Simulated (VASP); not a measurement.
# WSe2 (P6_3/mmc) in VASP: single point with PBE+D3(BJ)

Aim: the single point of WSe2 with PBE+D3(BJ).

All numbers are computed with VASP 6.6.1; they aren't measurements. Logs are shortened: lines on timing, memory, paths and dates and some standing lists are left out, and cuts for length are marked.

**What was measured.**

From “Time-resolved XUV ARPES with tunable 24–33 eV laser pulses at 30 meV resolution”, 2019, pmc:6684652, for a bulk crystal of WSe2: band gap 1.3 eV (indirect).

The results are compared with them further down.

### Step 1. The cell of the first run

It takes space group P6_3/mmc (No. 194, hexagonal). The conventional cell has a = 3.290 Å, b = 3.290 Å, c = 12.970 Å, α = 90.00°, β = 90.00°, γ = 120.00°. W (site symmetry -6m2) has 6 Se at 2.54 Å and 6 W at 3.29 Å within 3.3 Å. Within 3.4 Å of Se (site symmetry 3m) lie 3 W at 2.54 Å and 7 Se at 3.29 to 3.37 Å.

### Step 2. Single point, PBE+D3(BJ)

Contents of INCAR:

```
PREC = Accurate ; ENCUT = 500
EDIFF = 1E-6 ; ISMEAR = 0
SIGMA = 0.02 ; LREAL = False
LASPH = True ; NELM = 120
ALGO = Normal ; ISIF = 2
LWAVE = False ; LCHARG = True
GGA = PE ; IVDW = 12
LELF = True ; LVHAR = True
NBANDS = 35 ; GGA_COMPAT = False
```

Contents of KPOINTS:

```
regular mesh
0
Gamma
  9 9 2
```

Contents of POSCAR:

```
WSe2
1.0
    3.2900000000      0.0000000000      0.0000000000
   -1.6450000000      2.8492235785      0.0000000000
    0.0000000000      0.0000000000     12.9700000000
W Se
2 4
Direct
    0.3333333333      0.6666666667      0.2500000000
    0.6666666667      0.3333333333      0.7500000000
    0.3333333333      0.6666666667      0.6202568692
    0.6666666667      0.3333333333      0.1202568692
    0.3333333333      0.6666666667      0.8797431308
    0.6666666667      0.3333333333      0.3797431308
```

Potentials or basis: VASP PAW PBE potentials, release 64 (W_sv, Se).

The run is started by

```bash
$ cat potpaw_PBE.64/W_sv/POTCAR potpaw_PBE.64/Se/POTCAR > POTCAR
$ mpirun -np 1 vasp_std > vasp.out
```

OUTCAR:

```text
PREC = Accurate
   ENCUT = 500
   EDIFF = 1E-6
   ISMEAR = 0
   LREAL = False
   LASPH = True
   NELM = 120
   ISIF = 2
   GGA = PE
   IVDW = 12
 IVDW          = 12

 ion  position               nearest neighbor table
   1  0.333  0.667  0.250-   4 2.54   6 2.54   4 2.54   6 2.54   4 2.54   6 2.54
   2  0.667  0.333  0.750-   3 2.54   5 2.54   3 2.54   5 2.54   3 2.54   5 2.54
   3  0.333  0.667  0.620-   2 2.54   2 2.54   2 2.54
   4  0.667  0.333  0.120-   1 2.54   1 2.54   1 2.54
   5  0.333  0.667  0.880-   2 2.54   2 2.54   2 2.54
   6  0.667  0.333  0.380-   1 2.54   1 2.54   1 2.54

  LATTYP: Found a hexagonal cell.
 ALAT       =     3.2900000000
 C/A-ratio  =     3.9422492401

  Lattice vectors:

 A1 = (   3.2900000000,   0.0000000000,   0.0000000000)
 A2 = (  -1.6450000000,   2.8492235785,   0.0000000000)
 A3 = (   0.0000000000,   0.0000000000,  12.9700000000)

Analysis of symmetry for initial positions (statically):
=====================================================================
 Subroutine PRICEL returns:
 Original cell was already a primitive cell.

 Routine SETGRP: Setting up the symmetry group for a
 hexagonal supercell.

 Subroutine GETGRP returns: Found 24 space group operations
 (whereof 12 operations were pure point group operations)
 out of a pool of 24 trial point group operations.

The static configuration has the point symmetry D_3d.
 The point group associated with its full space group is D_6h.

Analysis of symmetry for dynamics (positions and initial velocities):
=====================================================================
 Subroutine PRICEL returns:
 Original cell was already a primitive cell.

 Routine SETGRP: Setting up the symmetry group for a
 hexagonal supercell.

 Subroutine GETGRP returns: Found 24 space group operations
 (whereof 12 operations were pure point group operations)
 out of a pool of 24 trial point group operations.

The dynamic configuration has the point symmetry D_3d.
 The point group associated with its full space group is D_6h.

 Subroutine INISYM returns: Found 24 space group operations
 (whereof 12 operations are pure point group operations),
 and found     1 'primitive' translations

----------------------------------------------------------------------------------------

                                     Primitive cell

  volume of cell :     121.5801

  direct lattice vectors                    reciprocal lattice vectors
     3.290000000  0.000000000  0.000000000     0.303951368  0.175486404  0.000000000
    -1.645000000  2.849223579  0.000000000     0.000000000  0.350972808  0.000000000
     0.000000000  0.000000000 12.970000000     0.000000000  0.000000000  0.077101002

  length of vectors
     3.290000000  3.290000000 12.970000000     0.350972808  0.350972808  0.077101002

  position of ions in fractional coordinates (direct lattice)
     0.333333333  0.666666667  0.250000000
     0.666666667  0.333333333  0.750000000
     0.333333333  0.666666667  0.620256869
     0.666666667  0.333333333  0.120256869
     0.333333333  0.666666667  0.879743131
     0.666666667  0.333333333  0.379743131

  ion indices of the primitive-cell ions
   primitive index   ion index
                 1           1
                 2           2
                 3           3
                 4           4
                 5           5
                 6           6

----------------------------------------------------------------------------------------

 KPOINTS: regular mesh

Automatic generation of k-mesh.
 Grid dimensions read from file:
 generate k-points for:    9    9    2

 Generating k-lattice:

  Cartesian coordinates                     Fractional coordinates (reciprocal lattice)
     0.033772374  0.019498489  0.000000000     0.111111111 -0.000000000  0.000000000
     0.000000000  0.038996979  0.000000000     0.000000000  0.111111111  0.000000000
     0.000000000  0.000000000  0.038550501     0.000000000  0.000000000  0.500000000

  Length of vectors
     0.038996979  0.038996979  0.038550501

  Shift w.r.t. Gamma in fractional coordinates (k-lattice)
     0.000000000  0.000000000  0.000000000

 Subroutine IBZKPT returns following result:
 ===========================================

 Found     24 irreducible k-points:

 Following reciprocal coordinates:
            Coordinates               Weight
  0.000000  0.000000  0.000000      1.000000
  0.111111  0.000000  0.000000      6.000000
  0.222222 -0.000000  0.000000      6.000000
  0.333333  0.000000  0.000000      6.000000
  0.444444 -0.000000  0.000000      6.000000
  0.111111  0.111111  0.000000      6.000000
[... 16 lines left out ...]
  0.333333  0.222222  0.500000     12.000000
  0.333333  0.333333  0.500000      2.000000
   k-points           NKPTS =     24   k-points in BZ     NKDIM =     24   number of bands    NBANDS=     35
   number of dos      NEDOS =    301   number of ions     NIONS =      6
   total plane-waves  NPLWV =  55296
   dimension x,y,z NGX =    24 NGY =   24 NGZ =   96
   dimension x,y,z NGXF=    48 NGYF=   48 NGZF=  192
   ions per type =               2   4
   NGX,Y,Z   is equivalent  to a cutoff of  12.13, 12.13, 12.31 a.u.
   NGXF,Y,Z  is equivalent  to a cutoff of  24.25, 24.25, 24.61 a.u.
 SYSTEM =  unknown system
   PREC   = accura    normal or accurate (medium, high low for compatibility)
   ISTART =      0    job   : 0-new  1-cont  2-samecut
   ICHARG =      2    charge: 1-file 2-atom 10-const
   ISPIN  =      1    spin polarized calculation?
   LNONCOLLINEAR =      F non collinear calculations
   LSORBIT =      F    spin-orbit coupling
   LASPH  =      T    aspherical Exc in radial PAW
   ENCUT  =  500.0 eV  36.75 Ry    6.06 a.u.   6.00  6.00 23.65*2*pi/ulx,y,z
   NELM   =    120;   NELMIN=  2; NELMDL= -5     # of ELM steps
   EDIFF  = 0.1E-05   stopping-criterion for ELM
   LREAL  =      F    real-space projection
[... 7 lines left out ...]
   TEBEG  =    0.0;   TEEND  =   0.0 temperature during run
   PSTRESS=    0.0 pullay stress
   NELECT =      52.0000    total number of electrons
   NUPDOWN=      -1.0000    fix difference up-down
   EMIN   =  10.00;   EMAX   =-10.00  energy-range for DOS
   EFERMI =   0.00;   METHOD = LEGACY
   ISMEAR =     0;   SIGMA  =   0.02  broadening in eV -4-tet -1-fermi 0-gaus
   EFERMI_NEDOS =   21; number of points for ismear=-14 and -15
   IALGO  =     38    algorithm
   IMIX   =      4    mixing-type and parameters
     AMIX     =   0.40;   BMIX     =  1.00
     AMIX_MAG =   1.60;   BMIX_MAG =  1.00
  volume/ion in A,a.u.               =      20.26       136.74
  Fermi-wavevector in a.u.,A,eV,Ry     =   1.233451  2.330884 20.699914  1.521401
  Thomas-Fermi vector in A             =   2.368180
   LORBIT       =      0    0 simple, 1 ext, 2 COOP (PROOUT), +10 PAW based schemes
   GGA     = PE    functional components
   LHFCALC =     F    Hartree Fock is set to
   AEXX    =    0.0000 exact exchange contribution
   IVDW    =    12    specifies the selected vdW correction
   LEPSILON=     F    determine dielectric tensor
   LRPA    =     F    only Hartree local field effects (RPA)
 non-spin polarized calculation
 Gauss-broadening in eV      SIGMA  =   0.02
  energy-cutoff  :      500.00
  volume of cell :      121.58
 maximum number of plane-waves:      3144
 NGX is ok and might be reduce to    24

 number of electron      51.9999990 magnetization

 Free energy of the ion-electron system (eV)
  ---------------------------------------------------
  ext. energy  EPLUGINS =         0.00000000
  ---------------------------------------------------
  free energy    TOTEN  =       -43.13299693 eV

  energy without entropy =      -43.13299693  energy(sigma->0) =      -43.13299693

 E-fermi :   6.3983     XC(G=0): -10.7665

 val. band max:        6.2532264130   @ k =   0.0000   0.0000   0.0000
 cond. band min:       7.3103258937   @ k =   0.2222   0.1111   0.0000
 fundamental gap:      1.0570994807
 Fermi energy:         6.3982562425

 k-point     1 :       0.0000    0.0000    0.0000
  band No.  band energies     occupation
      1     -68.0684      2.00000
      2     -68.0683      2.00000
      3     -32.3109      2.00000
      4     -32.3109      2.00000
      5     -32.1830      2.00000
      6     -32.1830      2.00000
[... 27 lines left out ...]
     34       9.1906      0.00000
     35      10.7548      0.00000

 k-point     2 :       0.1111    0.0000    0.0000
  band No.  band energies     occupation
      1     -68.0672      2.00000
      2     -68.0672      2.00000
      3     -32.3057      2.00000
      4     -32.3057      2.00000
      5     -32.2104      2.00000
      6     -32.2104      2.00000
[... 27 lines left out ...]
     34       9.2943      0.00000
     35      11.7046      0.00000

 k-point     3 :       0.2222   -0.0000    0.0000
  band No.  band energies     occupation
      1     -68.0641      2.00000
      2     -68.0641      2.00000
      3     -32.2925      2.00000
      4     -32.2925      2.00000
      5     -32.2792      2.00000
      6     -32.2792      2.00000
[... 27 lines left out ...]
     34       9.9248      0.00000
     35      12.5642      0.00000
[... 723 lines left out ...]
 k-point    23 :       0.3333    0.2222    0.5000
  band No.  band energies     occupation
      1     -68.0575      2.00000
      2     -68.0575      2.00000
      3     -32.3787      2.00000
      4     -32.3787      2.00000
      5     -32.2916      2.00000
      6     -32.2916      2.00000
[... 27 lines left out ...]
     34      10.5021      0.00000
     35      11.8827      0.00000

 k-point    24 :       0.3333    0.3333    0.5000
  band No.  band energies     occupation
      1     -68.0569      2.00000
      2     -68.0569      2.00000
      3     -32.3552      2.00000
      4     -32.3552      2.00000
      5     -32.3319      2.00000
      6     -32.3319      2.00000
[... 27 lines left out ...]
     34      10.6038      0.00000
     35      12.3977      0.00000

------------------------ aborting loop because EDIFF is reached ----------------------------------------

 Edisp (eV)   -2.79117

 E8    (eV) :    -1.2449

  FORCE on cell =-STRESS in cart. coord.  units (eV):
  Direction    XX          YY          ZZ          XY          YZ          ZX
  --------------------------------------------------------------------------------------
  -------------------------------------------------------------------------------------
  Total      -0.50170    -0.50170    -0.38683     0.00000     0.00000    -0.00000
  in kB      -6.61139    -6.61139    -5.09764     0.00000     0.00000    -0.00000
  external pressure =       -6.11 kB  Pullay stress =        0.00 kB

 VOLUME and BASIS-vectors are now :
 -----------------------------------------------------------------------------
  energy-cutoff  :      500.00
  volume of cell :      121.58
      direct lattice vectors                 reciprocal lattice vectors
     3.290000000  0.000000000  0.000000000     0.303951368  0.175486404  0.000000000
    -1.645000000  2.849223579  0.000000000     0.000000000  0.350972808  0.000000000
     0.000000000  0.000000000 12.970000000     0.000000000  0.000000000  0.077101002

 POSITION                                       TOTAL-FORCE (eV/Angst)
 -----------------------------------------------------------------------------------
     -0.00000      1.89948      3.24250        -0.000000      0.000000      0.000000
      1.64500      0.94974      9.72750         0.000000     -0.000000      0.000000
     -0.00000      1.89948      8.04473        -0.000000      0.000000     -0.047107
      1.64500      0.94974      1.55973         0.000000     -0.000000     -0.047107
     -0.00000      1.89948     11.41027        -0.000000      0.000000      0.047107
      1.64500      0.94974      4.92527         0.000000     -0.000000      0.047107
 -----------------------------------------------------------------------------------
    total drift:                               -0.000000      0.000000     -0.000000

  FREE ENERGIE OF THE ION-ELECTRON SYSTEM (eV)
  ---------------------------------------------------
  free  energy   TOTEN  =       -45.9241696130 eV

  energy  without entropy=      -45.9241696130  energy(sigma->0) =      -45.92416961
```

It took 74 s on 1 thread of Intel Xeon 8481C, shared host; peak memory 0.27 GiB.

Results:

```
Free energy                : -45.9242 eV
Pressure                   : -0.6 GPa
Largest force              : 0.047 eV/Å
Band gap on the k mesh     : 1.06 eV (least direct gap 1.54 eV)
Dispersion energy per atom : -0.465 eV
```

Forces in eV/Å, atoms in the order of the input:
```
W    0.000  0.000  0.000
W    0.000  0.000  0.000
Se   0.000  0.000 -0.047
Se   0.000  0.000 -0.047
Se   0.000  0.000  0.047
Se   0.000  0.000  0.047
```

Stress tensor (GPa, compression positive):
```
-0.66  0.00  0.00
 0.00 -0.66  0.00
 0.00  0.00 -0.51
```

Caveat: spin-orbit coupling is left out, which moves the levels of the heavy elements.

### Step 3. How close it comes

Step 2. Measured gap of WSe2: 1.3 eV (indirect; “Time-resolved XUV ARPES with tunable 24–33 eV laser pulses at 30 meV resolution”, 2019, pmc:6684652). This calculation gives 1.06 eV (-0.24 eV). Spin-orbit coupling on Se, W is left out. The value is that of PBE+D3(BJ) on a finite k mesh, which can miss the band edges, without temperature or zero-point motion. Semilocal functionals fall short of measured gaps as a rule.
